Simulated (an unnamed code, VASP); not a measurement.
# Two plane-wave programs on Ti

```
Ti
1.0
     2.86377    0.00000    0.00000
    -1.43188    2.48009    0.00000
     0.00000    0.00000    4.53505
Ti
2
Direct
  0.33333 0.66667 0.25000
  0.66667 0.33333 0.75000
```

Alike in both runs: functional LDA; k mesh 18 × 18 × 10; occupations gaussian, width 0.1 eV; no spin polarisation.

The unnamed code relaxed the structure, and its values are those at the end. VASP's run is a single point on that final structure, the one shown.

|  | VASP | unnamed code |
| --- | --- | --- |
| version | VASP 6.6.1 | unnamed code |
| potentials or method | VASP PAW LDA potentials, release 64 (Ti_sv), cutoff 500 eV | scalar-relativistic, plane waves, PAW |
| valence electrons in the cell | 24 | 24 |

```csv
,VASP,unnamed code,unnamed code less VASP
gap on the k mesh at the Fermi level (eV),none,none,-
pressure (GPa),-0.1,0.0,+0.16
```

LDA's correlation is that of Perdew and Zunger in VASP and of Perdew and Wang (1992) in the unnamed code. A gap of «none» marks a metal or a gap that the smearing closes.

How long it took:

- unnamed code: 7.8 s of wall time on 6 threads of an Arm Neoverse V1, started by `dft run input.yaml --threads 6 --pin off --max-ram 18432MiB --backend cpu --events-out ev --progress --plain --runs-dir out`.

Each run was timed once on a shared host, so it is rough. The unnamed code's time covers its whole relaxation, of 6 steps. The unnamed code was a development build.
